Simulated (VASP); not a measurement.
# PbSeS in VASP: settings compared

Aim: see how the results for PbSeS move with the level of theory and the settings. Levels: PBE0, HSE06. Tasks: single point.

Program: VASP 6.6.1. These are calculated values, not measurements. Logs are shortened: lines on timing, memory, paths and dates and some standing lists are left out, and cuts for length are marked.

## 1. The cell of the first run

The cell holds a slab with vacuum, 3 atoms: a = 3.894 Å, b = 3.894 Å, c = 30.132 Å, α = 90.00°, β = 90.00°, γ = 120.00°.

## 2. Single point, PBE0

File POSCAR:

```
PbSeS
1.0
    3.8939893738      0.0000000000      0.0000000000
   -1.9469946869      3.3722937198      0.0000000000
    0.0000000000      0.0000000000     30.1315814032
Pb S Se
1 1 1
Direct
    0.0000000000      0.0000000000      0.3004200915
    0.3333333333      0.6666666667      0.3505144933
    0.6666666667      0.3333333333      0.2451352112
```

File INCAR.step1:

```
  PREC = Accurate
  ENCUT = 520
  EDIFF = 1E-5
  ISMEAR = 0
  SIGMA = 0.01
  LREAL = False
  LASPH = True
  NELM = 60
  ALGO = Normal
  ISIF = 2
  LWAVE = True
  LDIPOL = True
  IDIPOL = 3
  DIPOL = 0.5 0.5 0.299
  NBANDS = 20
  GGA = PE
```

File INCAR.step2:

```
  PREC = Accurate
  ENCUT = 520
  EDIFF = 1E-6
  ISMEAR = 0
  SIGMA = 0.01
  LREAL = False
  LASPH = True
  NELM = 60
  ALGO = Normal
  ISIF = 2
  LWAVE = False
  LCHARG = True
  LDIPOL = True
  IDIPOL = 3
  DIPOL = 0.5 0.5 0.299
  GGA = PE
  LHFCALC = True
  AEXX = 0.25
  PRECFOCK = Normal
  LELF = True
  LVHAR = True
  LVACPOTAV = True
  NBANDS = 20
  ISTART = 1
```

File KPOINTS:

```
Automatic mesh
0
Gamma
  6 6 1
```

Potentials or basis: VASP PAW PBE potentials, release 64 (Pb_d, S, Se).

Launch:

```sh
cat potpaw_PBE.64/Pb_d/POTCAR potpaw_PBE.64/S/POTCAR potpaw_PBE.64/Se/POTCAR > POTCAR
cp INCAR.step1 INCAR
mpirun -np 1 vasp_std > vasp.out
cp INCAR.step2 INCAR
mpirun -np 1 vasp_std > vasp.out
```

OUTCAR:

```text
PREC = Accurate
   ENCUT = 520
   EDIFF = 1E-6
   ISMEAR = 0
   LREAL = False
   LASPH = True
   NELM = 60
   ISIF = 2
   GGA = PE
   LHFCALC = True
   AEXX = 0.25
   PRECFOCK = Normal
   ISTART = 1

 ion  position               nearest neighbor table
   1  0.000  0.000  0.300-   2 2.71   2 2.71   2 2.71   3 2.80   3 2.80   3 2.80
   2  0.333  0.667  0.351-   1 2.71   1 2.71   1 2.71
   3  0.667  0.333  0.245-   1 2.80   1 2.80   1 2.80

  LATTYP: Found a hexagonal cell.
 ALAT       =     3.8939893738
 C/A-ratio  =     7.7379721696

  Lattice vectors:

 A1 = (   3.8939893738,   0.0000000000,   0.0000000000)
 A2 = (  -1.9469946869,   3.3722937198,   0.0000000000)
 A3 = (   0.0000000000,   0.0000000000,  30.1315814032)

Analysis of symmetry for initial positions (statically):
=====================================================================
 Subroutine PRICEL returns:
 Original cell was already a primitive cell.

 Routine SETGRP: Setting up the symmetry group for a
 hexagonal supercell.

 Subroutine GETGRP returns: Found  6 space group operations
 (whereof  6 operations were pure point group operations)
 out of a pool of 24 trial point group operations.

The static configuration has the point symmetry C_3v.

Analysis of symmetry for dynamics (positions and initial velocities):
=====================================================================
 Subroutine PRICEL returns:
 Original cell was already a primitive cell.

 Routine SETGRP: Setting up the symmetry group for a
 hexagonal supercell.

 Subroutine GETGRP returns: Found  6 space group operations
 (whereof  6 operations were pure point group operations)
 out of a pool of 24 trial point group operations.

The dynamic configuration has the point symmetry C_3v.

 Subroutine INISYM returns: Found  6 space group operations
 (whereof  6 operations are pure point group operations),
 and found     1 'primitive' translations

----------------------------------------------------------------------------------------

                                     Primitive cell

  volume of cell :     395.6782

  direct lattice vectors                    reciprocal lattice vectors
     3.893989374  0.000000000  0.000000000     0.256806042  0.148267038  0.000000000
    -1.946994687  3.372293720  0.000000000     0.000000000  0.296534075  0.000000000
     0.000000000  0.000000000 30.131581403     0.000000000  0.000000000  0.033187770

  length of vectors
     3.893989374  3.893989374 30.131581403     0.296534075  0.296534075  0.033187770

  position of ions in fractional coordinates (direct lattice)
     0.000000000  0.000000000  0.300420092
     0.333333333  0.666666667  0.350514493
     0.666666667  0.333333333  0.245135211

  ion indices of the primitive-cell ions
   primitive index   ion index
                 1           1
                 2           2
                 3           3

----------------------------------------------------------------------------------------

 KPOINTS: Automatic mesh

Automatic generation of k-mesh.
 Grid dimensions read from file:
 generate k-points for:    6    6    1

 Generating k-lattice:

  Cartesian coordinates                     Fractional coordinates (reciprocal lattice)
     0.042801007  0.024711173  0.000000000     0.166666667  0.000000000  0.000000000
     0.000000000  0.049422346  0.000000000     0.000000000  0.166666667  0.000000000
     0.000000000  0.000000000  0.033187770     0.000000000  0.000000000  1.000000000

  Length of vectors
     0.049422346  0.049422346  0.033187770

  Shift w.r.t. Gamma in fractional coordinates (k-lattice)
     0.000000000  0.000000000  0.000000000

 Subroutine IBZKPT returns following result:
 ===========================================

 Found      7 irreducible k-points:

 Following reciprocal coordinates:
            Coordinates               Weight
  0.000000  0.000000  0.000000      1.000000
  0.166667  0.000000  0.000000      6.000000
  0.333333  0.000000  0.000000      6.000000
  0.500000  0.000000  0.000000      3.000000
  0.166667  0.166667  0.000000      6.000000
  0.333333  0.166667  0.000000     12.000000
  0.333333  0.333333  0.000000      2.000000
   k-points           NKPTS =      7   k-points in BZ     NKDIM =     36   number of bands    NBANDS=     20
   number of dos      NEDOS =    301   number of ions     NIONS =      3
   total plane-waves  NPLWV = 201600
   dimension x,y,z NGX =    30 NGY =   30 NGZ =  224
   dimension x,y,z NGXF=    60 NGYF=   60 NGZF=  448
   ions per type =               1   1   1
   NGX,Y,Z   is equivalent  to a cutoff of  12.81, 12.81, 12.36 a.u.
   NGXF,Y,Z  is equivalent  to a cutoff of  25.62, 25.62, 24.72 a.u.
 SYSTEM =  unknown system
   PREC   = accura    normal or accurate (medium, high low for compatibility)
   ISTART =      1    job   : 0-new  1-cont  2-samecut
   ICHARG =      0    charge: 1-file 2-atom 10-const
   ISPIN  =      1    spin polarized calculation?
   LNONCOLLINEAR =      F non collinear calculations
   LSORBIT =      F    spin-orbit coupling
   LASPH  =      T    aspherical Exc in radial PAW
   ENCUT  =  520.0 eV  38.22 Ry    6.18 a.u.   7.24  7.24 56.02*2*pi/ulx,y,z
   NELM   =     60;   NELMIN=  2; NELMDL=  0     # of ELM steps
   EDIFF  = 0.1E-05   stopping-criterion for ELM
   LREAL  =      F    real-space projection
   EDIFFG = 0.1E-04   stopping-criterion for IOM
   NSW    =      0    number of steps for IOM
   IBRION =     -1    ionic relax: 0-MD 1-quasi-New 2-CG
   NFREE  =      0    steps in history (QN), initial steepest desc. (CG)
   ISIF   =      2    stress and relaxation
   ISYM   =      3    0-nonsym 1-usesym 2-fastsym
   POTIM  = 0.5000    time-step for ionic-motion
   TEBEG  =    0.0;   TEEND  =   0.0 temperature during run
   PSTRESS=    0.0 pullay stress
   NELECT =      26.0000    total number of electrons
   NUPDOWN=      -1.0000    fix difference up-down
   EMIN   =  10.00;   EMAX   =-10.00  energy-range for DOS
   EFERMI =   0.00;   METHOD = LEGACY
   ISMEAR =     0;   SIGMA  =   0.01  broadening in eV -4-tet -1-fermi 0-gaus
   EFERMI_NEDOS =   21; number of points for ismear=-14 and -15
   IALGO  =     38    algorithm
   IMIX   =      1    mixing-type and parameters
     AMIX     =   0.40;   BMIX     =  1.00
     AMIX_MAG =   1.60;   BMIX_MAG =  1.00
  volume/ion in A,a.u.               =     131.89       890.06
  Fermi-wavevector in a.u.,A,eV,Ry     =   0.660620  1.248391  5.937844  0.436419
  Thomas-Fermi vector in A             =   1.733125
   LORBIT       =      0    0 simple, 1 ext, 2 COOP (PROOUT), +10 PAW based schemes
   GGA     = PE    functional components
   LHFCALC =     T    Hartree Fock is set to
   PRECFOCK=normal    Normal, Fast or Accurate (Low or Medium for compatibility)
   ENCUT4O =  -1.0   cutoff for four orbital integrals eV
   NKREDX  =     1    reduce k-point grid by
   NKREDY  =     1    reduce k-point grid by
   NKREDZ  =     1    reduce k-point grid by
   AEXX    =    0.2500 exact exchange contribution
   HFSCREEN=    0.0000 screening length (either q_TF or 0.3 A-1)
   HFSCREENC=   0.0000 screening length for correlation (either q_TF or 0.3 A-1)
   ENCUTFOCK=  -1.0 apply spherical cutoff to Coloumb kernel
   IVDW    =     0    specifies the selected vdW correction
   LEPSILON=     F    determine dielectric tensor
   LRPA    =     F    only Hartree local field effects (RPA)
 non-spin polarized calculation
 Gauss-broadening in eV      SIGMA  =   0.01
  energy-cutoff  :      520.00
  volume of cell :      395.68
 maximum number of plane-waves:     10715
 NGX is ok and might be reduce to    30
  NGX = 24; NGY = 24; NGZ =180

 number of electron      25.9999996 magnetization

 dipolmoment           0.000000      0.000000      0.025690 electrons x Angstroem

 Free energy of the ion-electron system (eV)
  ---------------------------------------------------
  ext. energy  EPLUGINS =         0.00000000
  ---------------------------------------------------
  free energy    TOTEN  =       -15.15142084 eV

  energy without entropy =      -15.15142084  energy(sigma->0) =      -15.15142084

 E-fermi :  -5.0366     XC(G=0):  -1.7039

 val. band max:       -5.0943328617   @ k =   0.0000   0.0000   0.0000
 cond. band min:      -3.6151808737   @ k =   0.5000   0.0000   0.0000
 fundamental gap:      1.4791519880
 Fermi energy:        -5.0365642036

 k-point     1 :       0.0000    0.0000    0.0000
  band No.  band energies     occupation
      1     -23.2781      2.00000
      2     -23.2781      2.00000
      3     -23.1988      2.00000
      4     -23.1546      2.00000
      5     -23.1546      2.00000
      6     -19.8891      2.00000
[... 12 lines left out ...]
     19       2.0713      0.00000
     20       2.1587      0.00000

 k-point     2 :       0.1667    0.0000    0.0000
  band No.  band energies     occupation
      1     -23.3303      2.00000
      2     -23.2598      2.00000
      3     -23.1827      2.00000
      4     -23.1663      2.00000
      5     -23.1496      2.00000
      6     -19.6003      2.00000
[... 12 lines left out ...]
     19       2.4092      0.00000
     20       2.6451      0.00000

 k-point     3 :       0.3333    0.0000    0.0000
  band No.  band energies     occupation
      1     -23.4387      2.00000
      2     -23.2398      2.00000
      3     -23.2005      2.00000
      4     -23.1314      2.00000
      5     -23.1218      2.00000
      6     -18.8181      2.00000
[... 12 lines left out ...]
     19       3.2818      0.00000
     20       3.5187      0.00000

 k-point     4 :       0.5000    0.0000    0.0000
  band No.  band energies     occupation
      1     -23.4915      2.00000
      2     -23.2373      2.00000
      3     -23.2117      2.00000
      4     -23.1112      2.00000
      5     -23.0999      2.00000
      6     -18.1452      2.00000
[... 12 lines left out ...]
     19       4.8404      0.00000
     20       4.9417      0.00000

 k-point     5 :       0.1667    0.1667    0.0000
  band No.  band energies     occupation
      1     -23.3917      2.00000
      2     -23.2644      2.00000
      3     -23.1807      2.00000
      4     -23.1623      2.00000
      5     -23.1243      2.00000
      6     -19.0542      2.00000
[... 12 lines left out ...]
     19       3.1997      0.00000
     20       3.3216      0.00000

 k-point     6 :       0.3333    0.1667    0.0000
  band No.  band energies     occupation
      1     -23.4466      2.00000
      2     -23.2804      2.00000
      3     -23.1905      2.00000
      4     -23.1319      2.00000
      5     -23.1076      2.00000
      6     -18.2064      2.00000
[... 12 lines left out ...]
     19       4.2506      0.00000
     20       4.5790      0.00000

 k-point     7 :       0.3333    0.3333    0.0000
  band No.  band energies     occupation
      1     -23.3819      2.00000
      2     -23.3680      2.00000
      3     -23.1528      2.00000
      4     -23.1504      2.00000
      5     -23.1190      2.00000
      6     -17.6481      2.00000
[... 12 lines left out ...]
     19       5.0565      0.00000
     20       5.1282      0.00000

------------------------ aborting loop because EDIFF is reached ----------------------------------------

  FORCE on cell =-STRESS in cart. coord.  units (eV):
  Direction    XX          YY          ZZ          XY          YZ          ZX
  --------------------------------------------------------------------------------------
  -------------------------------------------------------------------------------------
  Total       -0.7219337     -0.7219337     -0.9882184      0.0000000      0.0000000     -0.0000000
  in kB       -2.9232489     -2.9232489     -4.0014874      0.0000000      0.0000000     -0.0000000
  external PRESSURE =      -3.2826618 kB  Pullay stress =       0.0000000 kB

 VOLUME and BASIS-vectors are now :
 -----------------------------------------------------------------------------
  energy-cutoff  :      520.00
  volume of cell :      395.68
      direct lattice vectors                 reciprocal lattice vectors
     3.893989374  0.000000000  0.000000000     0.256806042  0.148267038  0.000000000
    -1.946994687  3.372293720  0.000000000     0.000000000  0.296534075  0.000000000
     0.000000000  0.000000000 30.131581403     0.000000000  0.000000000  0.033187770

 POSITION                                       TOTAL-FORCE (eV/Angst)
 -----------------------------------------------------------------------------------
      0.00000      0.00000      9.05213        -0.000000     -0.000000      0.010910
     -0.00000      2.24820     10.56156         0.000000     -0.000000     -0.301366
      1.94699      1.12410      7.38631        -0.000000      0.000000      0.290456
 -----------------------------------------------------------------------------------
    total drift:                                0.000000     -0.000000     -0.000093

  FREE ENERGIE OF THE ION-ELECTRON SYSTEM (eV)
  ---------------------------------------------------
  free  energy   TOTEN  =       -15.1514208421 eV

  energy  without entropy=      -15.1514208421  energy(sigma->0) =      -15.15142084

 vacuum level on the upper side and lower side of the slab         2.171         1.818
```

Run time: 42 min. Hardware: 1 thread of Intel Xeon Platinum 8488C (Sapphire Rapids), shared host; peak memory 0.61 GiB.

Results:

```yaml
Free_energy: -15.1514 eV
Largest_force: 0.301 eV/Å
Band_gap_on_the_k_mesh: 1.48 eV (least direct gap 1.86 eV)
```

Forces in eV/Å, atoms in the order of the input:
```
Pb   0.000  0.000  0.011
S    0.000  0.000 -0.301
Se   0.000  0.000  0.290
```

Levels at points of the mesh, in eV from the valence-band top:
```
           k point  band 9  band 10  band 11  band 12  band 13  band 14  band 15  band 16  band 17  band 18
(0.00, 0.00, 0.00)   -1.30    -0.97    -0.97     0.00     0.00     1.99     4.64     6.48     6.48     6.86
(0.50, 0.00, 0.00)   -4.50    -2.45    -2.44    -0.77    -0.38     1.48     5.64     7.25     7.58     7.79
```

Caveat: the PAW data sets were made with another functional, which shifts forces and pressure a little; spin-orbit coupling is left out, which moves the levels of the heavy elements.

## 3. Single point, HSE06

This run uses another cell than the first one.

File POSCAR:

```
PbSeS
1.0
    3.8817763723      0.0000000000      0.0000000000
   -1.9408881862      3.3617169503      0.0000000000
    0.0000000000      0.0000000000     30.1315814032
Pb S Se
1 1 1
Direct
    0.0000000000      0.0000000000      0.3004465115
    0.3333333333      0.6666666667      0.3496297050
    0.6666666667      0.3333333333      0.2459935795
```

File INCAR.step1:

```
PREC = Accurate
ENCUT = 520
EDIFF = 1E-5
ISMEAR = -1
SIGMA = 0.02
LREAL = False
LASPH = True
NELM = 100
ALGO = Normal
ISIF = 2
LWAVE = True
LDIPOL = True
IDIPOL = 3
DIPOL = 0.5 0.5 0.299
GGA = PE
NBANDS = 20
```

File INCAR.step2:

```
PREC = Accurate
ENCUT = 520
EDIFF = 1E-7
ISMEAR = -1
SIGMA = 0.02
LREAL = False
LASPH = True
NELM = 100
ALGO = Normal
ISIF = 2
LWAVE = False
LCHARG = True
LDIPOL = True
IDIPOL = 3
DIPOL = 0.5 0.5 0.299
GGA = PE
LHFCALC = True
HFSCREEN = 0.2079
PRECFOCK = Normal
LELF = True
LVHAR = True
LVACPOTAV = True
ISTART = 1
NBANDS = 20
```

File KPOINTS:

```
regular mesh
0
Gamma
  6 6 1
```

Potentials or basis: VASP PAW PBE potentials, release 64 (Pb_d, S, Se).

Launch:

```sh
cat potpaw_PBE.64/Pb_d/POTCAR potpaw_PBE.64/S/POTCAR potpaw_PBE.64/Se/POTCAR > POTCAR
cp INCAR.step1 INCAR
mpirun -np 1 vasp_std > vasp.out
cp INCAR.step2 INCAR
mpirun -np 1 vasp_std > vasp.out
```

Run time: 1.8 h. Hardware: 1 thread of Intel Xeon Platinum 8259CL at 2.50GHz (Skylake/Cascade Lake), shared host; peak memory 0.73 GiB.

It converged, with:

```
Free energy            : -13.6325 eV
Largest force          : 0.011 eV/Å
Band gap on the k mesh : 0.89 eV (least direct gap 1.24 eV)
```

Forces on the atoms (eV/Å):
```
Pb   0.000  0.000 -0.007
S    0.000  0.000 -0.003
Se   0.000  0.000  0.011
```

Levels at points of the mesh, in eV from the valence-band top:
| k point | band 11 | band 12 | band 13 | band 14 | band 15 | band 16 |
| --- | --- | --- | --- | --- | --- | --- |
| (0.00, 0.00, 0.00) | -1.00 | 0.00 | 0.00 | 1.41 | 3.97 | 5.80 |
| (0.50, 0.00, 0.00) | -2.40 | -0.71 | -0.34 | 0.89 | 5.01 | 6.68 |

Caveat: the PAW data sets were made with another functional, which shifts forces and pressure a little; spin-orbit coupling is left out, which moves the levels of the heavy elements.
